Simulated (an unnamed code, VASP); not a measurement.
# Two plane-wave programs on P

File POSCAR:

```
P
1.0
    3.1917704878      0.0000000000      0.0000000000
    0.0000000000     33.8128425304      0.0000000000
    0.0000000000      0.0000000000      4.4970441904
P
4
Direct
    0.0000000000      0.9688183005      0.5853891958
    0.0000000000      0.0311816995      0.4146108042
    0.5000000000      0.0311816995      0.0853891958
    0.5000000000      0.9688183005      0.9146108042
```

File INCAR.step1:

```
ALGO = Normal
EDIFF = 1E-4
ENCUT = 520
GGA = PE
ISMEAR = 0
LASPH = T
LCHARG = F
LREAL = F
LWAVE = T
NBANDS = 18
NELM = 80
PREC = Accurate
SIGMA = 0.02
```

The input INCAR.step2:

```
ALGO = Normal
EDIFF = 1E-7
ENCUT = 520
ISIF = 2
ISMEAR = 0
ISTART = 1
LASPH = T
LCHARG = F
LMIXTAU = T
LREAL = F
LWAVE = F
METAGGA = R2SCAN
NBANDS = 18
NELM = 80
PREC = Accurate
SIGMA = 0.02
```

The input KPOINTS:

```
k-points
0
Gamma
  8 1 6
```

Input for the unnamed code:

```yaml
crystal:
  lattice:
    - [3.1917704878, 0.0, 0.0]
    - [0.0, 33.8128425304, 0.0]
    - [0.0, 0.0, 4.4970441904]
  atoms:
    - { symbol: P, position: [0.0, 0.9688183005, 0.5853891958] }
    - { symbol: P, position: [0.0, 0.0311816995, 0.4146108042] }
    - { symbol: P, position: [0.5, 0.0311816995, 0.0853891958] }
    - { symbol: P, position: [0.5, 0.9688183005, 0.9146108042] }
basis:
  ecutwfc: 500
kpoints:
  mp_grid: { grid: [8, 1, 6] }
  band_path: { path: [VBM, CBM], npoints: 2 }
hamiltonian:
  xc: r2scan
scf:
  occupations: { method: gaussian, width: 0.02 }
output:
  forces: true
  stress: true
  eigenvalues: true
checkpoint:
  read: start.run
  write: ck
  compress: false
  write_wavefunctions: false
  write_every: 100000
```

Alike in both runs: task single point; functional r2SCAN; k mesh 8 × 1 × 6; occupations gaussian, width 0.02 eV; no spin polarisation.

|  | VASP | unnamed code |
| --- | --- | --- |
| version | VASP 6.6.1 | unnamed code |
| potentials or method | VASP PAW PBE potentials, release 64 (P) | scalar-relativistic, plane waves, PAW |
| plane-wave cutoff (eV) | 520 | 500 |
| valence electrons in the cell | 20 | 20 |

```csv
,VASP,unnamed code,unnamed code less VASP
gap on the k mesh at the Fermi level (eV),0.80,0.77,-0.028
least direct gap on the mesh (eV),0.80,0.77,-0.028
rms of the force components (eV/Å),0.067,0.004,-0.0626
```

VASP's potentials were made for PBE, not for r2SCAN. Atom by atom the forces differ by 0.067 eV/Å (rms over components).

How long it took:

- unnamed code: 45 s of wall time on 1 thread of an Arm Neoverse V2, started by `dft run input.yaml --threads 1 --pin off --max-ram 2560MiB --backend cpu --events-out ev --progress --plain --runs-dir out`.

Each run was timed once on a shared host, so it is rough. A time includes anything else that the run computed. The unnamed code was a development build. These times show the scale of the cost.
